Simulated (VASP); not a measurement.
# Mg2O5 (P6/mmm) in VASP: notebook

The runs below take Mg2O5 through single point, relaxation of cell and atoms, with PBE.

Program: VASP 6.6.1. These are calculated values, not measurements. Logs are shortened: lines on timing, memory, paths and dates and some standing lists are left out, and cuts for length are marked.

### 1 The cell of the first run

The structure is hexagonal, space group P6/mmm (No. 191). The conventional cell has a = 4.374 Å, b = 4.374 Å, c = 5.139 Å, α = 90.00°, β = 90.00°, γ = 120.00°. Mg (site symmetry -6m2) has 5 O at 1.93 to 2.53 Å and 3 Mg at 2.53 Å within 2.6 Å. Within 1.7 Å of O (site symmetry 3m) lie 1 O at 1.27 Å. O (site symmetry 6/mmm) has 6 Mg at 2.53 Å and 12 O at 3.18 Å within 3.3 Å.

The cell was generated, and may not be a known phase.

### 2 Single point, PBE

File INCAR:

```
SYSTEM = Mg2O5
PREC = Accurate ; ENCUT = 600
EDIFF = 1E-6 ; ISMEAR = 0
SIGMA = 0.2 ; LREAL = .False.
LASPH = .True. ; NELM = 120
ALGO = Normal ; ISIF = 2
LWAVE = .False. ; LCHARG = .False.
GGA = PE ; NBANDS = 26
GGA_COMPAT = .False.
```

File KPOINTS:

```
regular mesh
0
Gamma
  4 4 4
  0 0 0
```

File POSCAR:

```
Mg2O5
1.0
    4.3739478430      0.0000000000      0.0000000000
   -2.1869739215      3.7879499469      0.0000000000
    0.0000000000      0.0000000000      5.1386982861
Mg O
2 5
Direct
    0.3333333333      0.6666666667      0.5313373131
    0.6666666667      0.3333333333      0.5313373131
    0.3333333333      0.6666666667      0.1553899137
    0.6666666667      0.3333333333      0.1553899137
    0.3333333333      0.6666666667      0.9072802191
    0.6666666667      0.3333333333      0.9072802191
    0.0000000000      0.0000000000      0.5313331283
```

Potentials or basis: VASP PAW PBE potentials, release 64 (Mg, O).

The run is started by

```console
cat potpaw_PBE.64/Mg/POTCAR potpaw_PBE.64/O/POTCAR > POTCAR
mpirun -np 1 vasp_std > vasp.out
```

OUTCAR:

```text
SYSTEM = Mg2O5
   PREC = Accurate
   ENCUT = 600
   EDIFF = 1E-6
   ISMEAR = 0
   LREAL = .False.
   LASPH = .True.
   NELM = 120
   ISIF = 2
   GGA = PE

 ion  position               nearest neighbor table
   1  0.333  0.667  0.531-   5 1.93   3 1.93   2 2.53   2 2.53   7 2.53   7 2.53   7 2.53   2 2.53

   2  0.667  0.333  0.531-   6 1.93   4 1.93   1 2.53   1 2.53   7 2.53   7 2.53   7 2.53   1 2.53

   3  0.333  0.667  0.155-   5 1.27   1 1.93
   4  0.667  0.333  0.155-   6 1.27   2 1.93
   5  0.333  0.667  0.907-   3 1.27   1 1.93
   6  0.667  0.333  0.907-   4 1.27   2 1.93
   7  0.000  0.000  0.531-   1 2.53   2 2.53   2 2.53   1 2.53   2 2.53   1 2.53

  LATTYP: Found a hexagonal cell.
 ALAT       =     4.3739478430
 C/A-ratio  =     1.1748421496

  Lattice vectors:

 A1 = (   4.3739478430,   0.0000000000,   0.0000000000)
 A2 = (  -2.1869739215,   3.7879499469,   0.0000000000)
 A3 = (   0.0000000000,   0.0000000000,   5.1386982861)

Analysis of symmetry for initial positions (statically):
=====================================================================
 Subroutine PRICEL returns:
 Original cell was already a primitive cell.

 Routine SETGRP: Setting up the symmetry group for a
 hexagonal supercell.

 Subroutine GETGRP returns: Found 24 space group operations
 (whereof 12 operations were pure point group operations)
 out of a pool of 24 trial point group operations.

The static configuration has the point symmetry C_6v.
 The point group associated with its full space group is D_6h.

Analysis of symmetry for dynamics (positions and initial velocities):
=====================================================================
 Subroutine PRICEL returns:
 Original cell was already a primitive cell.

 Routine SETGRP: Setting up the symmetry group for a
 hexagonal supercell.

 Subroutine GETGRP returns: Found 24 space group operations
 (whereof 12 operations were pure point group operations)
 out of a pool of 24 trial point group operations.

The dynamic configuration has the point symmetry C_6v.
 The point group associated with its full space group is D_6h.

 Subroutine INISYM returns: Found 24 space group operations
 (whereof 12 operations are pure point group operations),
 and found     1 'primitive' translations

----------------------------------------------------------------------------------------

                                     Primitive cell

  volume of cell :      85.1395

  direct lattice vectors                    reciprocal lattice vectors
     4.373947843  0.000000000  0.000000000     0.228626412  0.131997520  0.000000000
    -2.186973921  3.787949947  0.000000000     0.000000000  0.263995041  0.000000000
     0.000000000  0.000000000  5.138698286     0.000000000  0.000000000  0.194601812

  length of vectors
     4.373947843  4.373947843  5.138698286     0.263995041  0.263995041  0.194601812

  position of ions in fractional coordinates (direct lattice)
     0.333333333  0.666666667  0.531337313
     0.666666667  0.333333333  0.531337313
     0.333333333  0.666666667  0.155389914
     0.666666667  0.333333333  0.155389914
     0.333333333  0.666666667  0.907280219
     0.666666667  0.333333333  0.907280219
     0.000000000  0.000000000  0.531333128

  ion indices of the primitive-cell ions
   primitive index   ion index
                 1           1
                 2           2
                 3           3
                 4           4
                 5           5
                 6           6
                 7           7

----------------------------------------------------------------------------------------

 KPOINTS: regular mesh

Automatic generation of k-mesh.
 Grid dimensions read from file:
 generate k-points for:    4    4    4

 Generating k-lattice:

  Cartesian coordinates                     Fractional coordinates (reciprocal lattice)
     0.057156603  0.032999380  0.000000000     0.250000000  0.000000000  0.000000000
     0.000000000  0.065998760  0.000000000     0.000000000  0.250000000  0.000000000
     0.000000000  0.000000000  0.048650453     0.000000000  0.000000000  0.250000000

  Length of vectors
     0.065998760  0.065998760  0.048650453

  Shift w.r.t. Gamma in fractional coordinates (k-lattice)
     0.000000000  0.000000000  0.000000000

 Subroutine IBZKPT returns following result:
 ===========================================

 Found     12 irreducible k-points:

 Following reciprocal coordinates:
            Coordinates               Weight
  0.000000  0.000000  0.000000      1.000000
  0.250000  0.000000  0.000000      6.000000
  0.500000  0.000000  0.000000      3.000000
  0.250000  0.250000  0.000000      6.000000
  0.000000  0.000000  0.250000      2.000000
  0.250000  0.000000  0.250000     12.000000
  0.500000  0.000000  0.250000      6.000000
  0.250000  0.250000  0.250000     12.000000
  0.000000  0.000000  0.500000      1.000000
  0.250000  0.000000  0.500000      6.000000
[... 106 lines left out ...]
      5     -13.0042      2.00000
      6      -7.2972      2.00000
[... 18 lines left out ...]
     25      12.6968      0.00000
     26      13.4855      0.00000

 k-point     4 :       0.2500    0.2500    0.0000
  band No.  band energies     occupation
      1     -23.1895      2.00000
      2     -22.9141      2.00000
      3     -14.2256      2.00000
      4     -13.3966      2.00000
      5     -13.0028      2.00000
      6      -7.2632      2.00000
[... 18 lines left out ...]
     25      13.1153      0.00000
     26      13.3298      0.00000

 k-point     5 :       0.0000    0.0000    0.2500
  band No.  band energies     occupation
      1     -23.4483      2.00000
      2     -22.6220      2.00000
      3     -14.4652      2.00000
      4     -13.6725      2.00000
      5     -12.6444      2.00000
      6      -7.2640      2.00000
[... 18 lines left out ...]
     25      12.9403      0.00000
     26      13.0838      0.00000

 k-point     6 :       0.2500    0.0000    0.2500
  band No.  band energies     occupation
      1     -23.3478      2.00000
      2     -22.7327      2.00000
      3     -14.3525      2.00000
      4     -13.6174      2.00000
      5     -12.8133      2.00000
      6      -7.1843      2.00000
[... 18 lines left out ...]
     25      11.9928      0.00000
     26      13.1980      0.00000

 k-point     7 :       0.5000    0.0000    0.2500
  band No.  band energies     occupation
      1     -23.1823      2.00000
      2     -22.9084      2.00000
      3     -14.2337      2.00000
      4     -13.4867      2.00000
      5     -13.0644      2.00000
      6      -7.0321      2.00000
[... 18 lines left out ...]
     25      12.0872      0.00000
     26      12.5826      0.00000

 k-point     8 :       0.2500    0.2500    0.2500
  band No.  band energies     occupation
      1     -23.1826      2.00000
      2     -22.9080      2.00000
      3     -14.2395      2.00000
      4     -13.4668      2.00000
      5     -13.0791      2.00000
      6      -7.0190      2.00000
[... 18 lines left out ...]
     25      12.3391      0.00000
     26      12.8640      0.00000

 k-point     9 :       0.0000    0.0000    0.5000
  band No.  band energies     occupation
      1     -23.4402      2.00000
      2     -22.6168      2.00000
      3     -14.5918      2.00000
      4     -13.6060      2.00000
      5     -12.7054      2.00000
      6      -7.0618      2.00000
[... 18 lines left out ...]
     25      13.3101      0.00000
     26      13.4683      0.00000

 k-point    10 :       0.2500    0.0000    0.5000
  band No.  band energies     occupation
      1     -23.3402      2.00000
      2     -22.7272      2.00000
      3     -14.4350      2.00000
      4     -13.6071      2.00000
      5     -12.8782      2.00000
      6      -6.9503      2.00000
[... 18 lines left out ...]
     25      12.2564      0.00000
     26      12.4363      0.00000

 k-point    11 :       0.5000    0.0000    0.5000
  band No.  band energies     occupation
      1     -23.1756      2.00000
      2     -22.9023      2.00000
      3     -14.2431      2.00000
      4     -13.5740      2.00000
      5     -13.1215      2.00000
      6      -6.7504      2.00000
[... 18 lines left out ...]
     25      11.2487      0.00000
     26      11.5477      0.00000

 k-point    12 :       0.2500    0.2500    0.5000
  band No.  band energies     occupation
      1     -23.1758      2.00000
      2     -22.9020      2.00000
      3     -14.2558      2.00000
      4     -13.5312      2.00000
      5     -13.1526      2.00000
      6      -6.7630      2.00000
[... 18 lines left out ...]
     25      11.6486      0.00000
     26      11.9709      0.00000

------------------------ aborting loop because EDIFF is reached ----------------------------------------

  FORCE on cell =-STRESS in cart. coord.  units (eV):
  Direction    XX          YY          ZZ          XY          YZ          ZX
  --------------------------------------------------------------------------------------
  -------------------------------------------------------------------------------------
  Total       -0.2396937     -0.2396937      1.0234915      0.0000000     -0.0000000      0.0000000
  in kB       -4.5106195     -4.5106195     19.2603373      0.0000000     -0.0000000      0.0000000
  external PRESSURE =       3.4130328 kB  Pullay stress =       0.0000000 kB

 VOLUME and BASIS-vectors are now :
 -----------------------------------------------------------------------------
  energy-cutoff  :      600.00
  volume of cell :       85.14
      direct lattice vectors                 reciprocal lattice vectors
     4.373947843  0.000000000  0.000000000     0.228626412  0.131997520  0.000000000
    -2.186973921  3.787949947  0.000000000     0.000000000  0.263995041  0.000000000
     0.000000000  0.000000000  5.138698286     0.000000000  0.000000000  0.194601812

 POSITION                                       TOTAL-FORCE (eV/Angst)
 -----------------------------------------------------------------------------------
     -0.00000      2.52530      2.73038         0.000000     -0.000000     -0.000000
      2.18697      1.26265      2.73038        -0.000000      0.000000     -0.000000
     -0.00000      2.52530      0.79850        -0.000000      0.000000      0.603171
      2.18697      1.26265      0.79850        -0.000000      0.000000      0.603171
     -0.00000      2.52530      4.66224         0.000000     -0.000000     -0.603171
      2.18697      1.26265      4.66224         0.000000     -0.000000     -0.603171
      0.00000      0.00000      2.73036        -0.000000      0.000000     -0.000000
 -----------------------------------------------------------------------------------
    total drift:                               -0.000000     -0.000000      0.070728

  FREE ENERGIE OF THE ION-ELECTRON SYSTEM (eV)
  ---------------------------------------------------
  free  energy   TOTEN  =       -30.2510037200 eV

  energy  without entropy=      -30.1844890199  energy(sigma->0) =      -30.21774637
```

Wall time 54 s (1 thread of Intel Xeon (Emerald Rapids), shared host); peak memory 0.22 GiB.

What came out:

| Item | Value |
| --- | --- |
| Free energy | -30.2510 eV |
| Pressure | 0.3 GPa |
| Largest force | 0.603 eV/Å |
| Band gap on the k mesh | zero (bands 17 and 18 overlap by 0.10 eV) |

Forces in eV/Å, atoms in the order of the input:
```
Mg   0.000  0.000  0.000
Mg   0.000  0.000  0.000
O    0.000  0.000  0.603
O    0.000  0.000  0.603
O    0.000  0.000 -0.603
O    0.000  0.000 -0.603
O    0.000  0.000  0.000
```

Levels at points of the mesh, in eV from the Fermi level:
```csv
k point,band 13,band 14,band 15,band 16,band 17,band 18,band 19,band 20,band 21,band 22
"(0.00, 0.00, 0.00)",-2.65,-1.76,-1.76,-1.29,-0.06,-0.06,0.58,4.28,4.28,5.36
"(0.50, 0.00, 0.00)",-2.87,-2.19,-2.06,-0.45,-0.35,0.28,2.37,4.00,5.50,5.63
"(0.00, 0.00, 0.50)",-2.86,-1.99,-1.99,-1.22,-0.79,0.14,0.14,5.07,5.07,6.26
"(0.50, 0.00, 0.50)",-3.56,-1.81,-1.40,-1.19,-0.22,0.28,2.07,2.97,6.15,7.32
```

Caveat: the k points lie up to 0.41 Å⁻¹ apart; semilocal functionals underestimate gaps, and a narrow one can read as zero.

### 3 Single point, PBE

This run uses another cell than the first one, of 13.28 Å³/atom.

File INCAR:

```
SYSTEM = Mg2O5
PREC = Accurate
ENCUT = 600
EDIFF = 1E-6
ISMEAR = 0
SIGMA = 0.2
LREAL = .FALSE.
LASPH = .TRUE.
NELM = 120
ALGO = Normal
ISIF = 2
LWAVE = .FALSE.
LCHARG = .FALSE.
GGA = PE
NBANDS = 26
GGA_COMPAT = .FALSE.
```

File KPOINTS:

```
regular mesh
0
G
  5 5 2
  0 0 0
```

File POSCAR:

```
Mg2O5
1.0
    3.5375385625     -0.0000000029      0.0000000000
   -1.7687692788      3.0635982634      0.0000000000
    0.0000000000      0.0000000000      8.5746763101
Mg O
2 5
Direct
    0.0000000000      0.0000000000      0.2759596224
    0.0000000000      0.0000000000      0.7240403776
    0.3333333333      0.6666666667      0.8144680863
    0.3333333333      0.6666666667      0.1855319137
    0.6666666667      0.3333333333      0.1855319137
    0.6666666667      0.3333333333      0.8144680863
    0.0000000000      0.0000000000      0.5000000000
```

Potentials or basis: VASP PAW PBE potentials, release 64 (Mg, O).

The run is started by

```console
cat potpaw_PBE.64/Mg/POTCAR potpaw_PBE.64/O/POTCAR > POTCAR
mpirun -np 1 vasp_std > vasp.out
```

Wall time 33 s (1 thread of Intel Xeon 8481C, shared host); peak memory 0.22 GiB.

It converged, with:

```
Free energy            : -30.3968 eV
Pressure               : -0.4 GPa
Largest force          : 0.048 eV/Å
Band gap on the k mesh : zero (bands 17 and 18 overlap by 0.39 eV)
```

Forces on the atoms (eV/Å):
```
Mg   0.000  0.000  0.022
Mg   0.000  0.000 -0.022
O    0.000  0.000 -0.048
O    0.000  0.000  0.048
O    0.000  0.000  0.048
O    0.000  0.000 -0.048
O    0.000  0.000  0.000
```

Stress tensor (GPa, compression positive):
```
-0.49  0.00  0.00
 0.00 -0.49  0.00
 0.00  0.00 -0.25
```

Levels at points of the mesh, in eV from the Fermi level:
```
           k point  band 14  band 15  band 16  band 17  band 18  band 19
(0.00, 0.00, 0.00)    -0.22    -0.12    -0.12     0.14     0.19     0.19
(0.00, 0.00, 0.50)    -0.18    -0.17    -0.17     0.14     0.20     0.20
```

Caveat: the k points lie up to 0.41 Å⁻¹ apart; semilocal functionals underestimate gaps, and a narrow one can read as zero.

### 4 Relaxation of cell and atoms, PBE

This run uses another cell than the first one, of 12.02 Å³/atom.

File INCAR:

```
  ALGO = Normal
  EDIFF = 1E-7
  EDIFFG = -0.08
  ENCUT = 600
  GGA = PE
  GGA_COMPAT = False
  IBRION = 2
  ISIF = 3
  ISMEAR = 0
  LASPH = True
  LCHARG = False
  LREAL = False
  LWAVE = False
  NELM = 120
  NELMIN = 4
  NSW = 36
  PREC = Accurate
  SIGMA = 0.2
```

File KPOINTS:

```
k-points
0
Gamma
  4 4 3
```

File POSCAR:

```
Mg2O5
1.0
    4.3816743000      0.0000000000      0.0000000000
   -2.1908371500      3.7946412500      0.0000000000
    0.0000000000      0.0000000000      5.0588867000
Mg O
2 5
Direct
    0.3333333300      0.6666666700      0.0000000000
    0.6666666700      0.3333333300      0.0000000000
    0.5000000000      0.0000000000      0.5000000000
    0.0000000000      0.5000000000      0.5000000000
    0.5000000000      0.5000000000      0.5000000000
    0.0000000000      0.0000000000      0.1534561300
    0.0000000000      0.0000000000      0.8465438700
```

The run is started by

```console
cat potpaw_PBE.64/Mg/POTCAR potpaw_PBE.64/O/POTCAR > POTCAR
mpirun -np 1 vasp_std > vasp.out
```

Wall time 6.5 min (1 thread of Intel Xeon 8481C, shared host); peak memory 0.23 GiB.

It converged, with:

| Quantity | Value |
| --- | --- |
| Free energy | -34.0436 eV |
| Relaxed volume | 10.60 Å³/atom |
| Relaxed cell | a = 5.289 Å, b = 5.289 Å, c = 3.063 Å, α = 90.00°, β = 90.00°, γ = 120.00° |
| Space group after relaxing (to 0.1 Å) | P6/mmm (No. 191) |
| Energy gained by relaxing | 1360.3 meV/atom |
| Ionic steps | 21 |
| Pressure after relaxing | -0.1 GPa |
| Largest force after relaxing | 0.031 eV/Å |
| Band gap on the k mesh | zero (bands 17 and 18 overlap by 0.29 eV) |

Forces in eV/Å, atoms in the order of the input:
```
Mg   0.000  0.000  0.000
Mg   0.000  0.000  0.000
O    0.000  0.000  0.000
O    0.000  0.000  0.000
O    0.000  0.000  0.000
O    0.000  0.000 -0.031
O    0.000  0.000  0.031
```

Stress tensor (GPa, compression positive):
```
 0.09  0.00  0.00
 0.00  0.09  0.00
 0.00  0.00 -0.49
```

Step by step:
```tsv
step	energy change (eV)	largest force (eV/Å)	pressure (GPa)	volume (Å³)
1	0.0000	0.1698	-11.71	84.11
2	-0.8440	2.7628	-1.89	73.78
3	-0.9923	4.7041	4.87	69.64
4	-1.3484	3.9715	7.04	67.46
5	-2.3100	2.0138	17.66	60.99
6	-2.6312	1.9128	73.97	48.45
7	-2.8547	2.0081	32.73	56.01
8	-3.0702	0.5233	48.95	52.21
9	-3.4430	0.9181	52.64	51.47
10	-3.7567	3.5559	66.28	49.74
11	-4.5945	3.6030	59.12	51.06
12	-6.6467	3.4858	42.59	55.02
13	-8.6228	2.4076	26.23	62.85
14	-8.6494	1.6180	24.45	64.97
15	-9.2514	0.0836	13.32	68.22
16	-9.4745	1.4392	5.26	71.47
17	-9.4850	1.7406	3.53	72.32
18	-9.4762	2.0441	-0.86	73.43
19	-9.5075	0.1564	1.43	72.81
20	-9.5136	0.1266	1.04	73.16
21	-9.5221	0.0315	-0.10	74.20
```

Final structure:
```yaml
crystal:
  lattice:
    - [5.28943, 0.00000, 0.00000]
    - [-2.64471, 4.58078, 0.00000]
    - [0.00000, 0.00000, 3.06252]
  atoms:
    - { symbol: Mg, position: [0.33333, 0.66667, 0.00000] }
    - { symbol: Mg, position: [0.66667, 0.33333, 0.00000] }
    - { symbol: O, position: [0.50000, 0.00000, 0.50000] }
    - { symbol: O, position: [0.00000, 0.50000, 0.50000] }
    - { symbol: O, position: [0.50000, 0.50000, 0.50000] }
    - { symbol: O, position: [0.00000, 0.00000, 0.19697] }
    - { symbol: O, position: [0.00000, 0.00000, 0.80303] }
```

Levels at points of the mesh, in eV from the Fermi level:
| k point | band 14 | band 15 | band 16 | band 17 | band 18 | band 19 |
| --- | --- | --- | --- | --- | --- | --- |
| (0.00, 0.00, 0.00) | -0.92 | 0.08 | 0.13 | 0.13 | 0.67 | 0.67 |
| (0.50, 0.00, 0.00) | -1.15 | -1.14 | -0.97 | 0.07 | 0.73 | 0.81 |

Caveat: the k points lie up to 0.68 Å⁻¹ apart in the final cell; semilocal functionals underestimate gaps, and a narrow one can read as zero; a cell axis changed by over 15 % at a fixed basis, so the end point is rough.

### 5 The runs side by side

```csv
task,cell,k mesh,gap on the mesh (eV),pressure (GPa),largest force (eV/Å)
single point,"a = 4.374, b = 4.374, c = 5.139 Å, angles 90.0, 90.0, 120.0°, 7 atoms, atomic positions A",4 × 4 × 4,none,0.3,0.60
single point,"a = 3.538, b = 3.538, c = 8.575 Å, angles 90.0, 90.0, 120.0°, 7 atoms, atomic positions B",5 × 5 × 2,none,-0.4,0.05
relaxation of cell and atoms,"relaxed from a = 4.382, b = 4.382, c = 5.059 Å, angles 90.0, 90.0, 120.0°, 7 atoms, atomic positions C",4 × 4 × 3,none,-0.1,0.03
```

Alike in all rows: level PBE; potentials or basis VASP PAW PBE potentials, release 64 (Mg, O); no spin polarisation; cutoff (eV) 600; smearing gaussian 0.2 eV.

Caveats: all runs use coarse meshes; semilocal functionals underestimate gaps, and a narrow one can read as zero; a cell axis changed by over 15 % at a fixed basis, so the end point is rough (at least some runs).

Absolute energies hang on the potentials; compare differences alone.
